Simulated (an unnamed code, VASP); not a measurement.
**Mn in VASP and in the unnamed code**

The input POSCAR:

```
Mn
1.0
    0.0000000000      2.8037123588      2.8037123588
    2.8037123588      0.0000000000      2.8037123588
    2.8037123588      2.8037123588      0.0000000000
Mn
2
Direct
    0.1250000000      0.1250000000      0.1250000000
    0.8750000000      0.8750000000      0.8750000000
```

INCAR.step1

```
  PREC = Accurate
  ENCUT = 520
  ISMEAR = -1
  SIGMA = 0.05
  LREAL = F
  LASPH = T
  NELM = 150
  ISPIN = 2
  MAGMOM = 3.544 -3.544
  LMAXMIX = 4
  NBANDS = 24
  GGA = PE
  ALGO = Normal
  EDIFF = 1E-4
  LWAVE = T
  LCHARG = F
```

INCAR.step2

```
  PREC = Accurate
  ENCUT = 520
  EDIFF = 1E-6
  ISMEAR = -1
  SIGMA = 0.05
  LREAL = F
  LASPH = T
  NELM = 150
  ALGO = Normal
  ISIF = 2
  LWAVE = F
  LCHARG = F
  ISPIN = 2
  MAGMOM = 3.544 -3.544
  LORBIT = 11
  LMAXMIX = 4
  METAGGA = R2SCAN
  LMIXTAU = T
  NBANDS = 24
  ISTART = 1
```

KPOINTS

```
regular mesh
0
Gamma
  11 11 11
```

Input for the unnamed code:

```yaml
crystal:
  lattice:
    - [0.0, 2.8037123588, 2.8037123588]
    - [2.8037123588, 0.0, 2.8037123588]
    - [2.8037123588, 2.8037123588, 0.0]
  atoms:
    - { symbol: Mn, position: [0.125, 0.125, 0.125], spin: 3.544 }
    - { symbol: Mn, position: [0.875, 0.875, 0.875], spin: -3.544 }
hamiltonian:
  xc: r2scan
  pseudopotentials:
    kind: paw
    paw:
      Mn: "pseudopotentials/Mn.paw"
basis:
  ecutwfc: 500
  fft_grid_basis: typed
kpoints:
  mp_grid: { grid: [11, 11, 11], shift: [0, 0, 0] }
magnetization:
  spin_polarized: true
scf:
  occupations: { method: fermi_dirac, width: 0.05 }
  lower_state_search: "off"
output:
  stress: true
```

Alike in both runs: task single point; functional r2SCAN; k mesh 11 × 11 × 11; occupations fermi-dirac, width 0.05 eV; collinear spin.

|  | VASP | unnamed code |
| --- | --- | --- |
| version | VASP 6.6.1 | unnamed code |
| potentials or method | VASP PAW PBE potentials, release 64 (Mn_pv) | plane waves (500 eV) with PAW, scalar-relativistic |
| plane-wave cutoff (eV) | 520 | 500 |
| valence electrons in the cell | 26 | 30 |

The unnamed code gave:

| Quantity | Value |
| --- | --- |
| pressure (GPa) | -0.9 |
| net moment per atom (μB) | 0.00 |
| size of the moment on the site where the two differ most (μB) | 3.65 |

Estimate VASP's values.

pressure (GPa): -0.8; net moment per atom (μB): 0.00; size of the moment on the site where the two differ most (μB): 3.79.

VASP's potentials were made for PBE, not for r2SCAN. Site moments also hang on the region over which each program counts them. The functional is the same, so the differences come from potentials, cutoffs and numerics. VASP's potentials hold 26 valence electrons a cell and the unnamed code's 30, so a difference there can come from the potentials and not from the codes. The unnamed code's warnings: stability check not made.

Run times:

- unnamed code: 41 s of wall time on 1 thread of an Intel Xeon Platinum 8259CL (Skylake/Cascade Lake), started by `dft run input.yaml --threads 1 --pin off --max-ram 3584MiB --backend cpu --events-out ev --progress --plain --runs-dir out`.

Each run was timed once on a shared host, so it is rough. A time includes anything else that the run computed. The unnamed code was a development build.
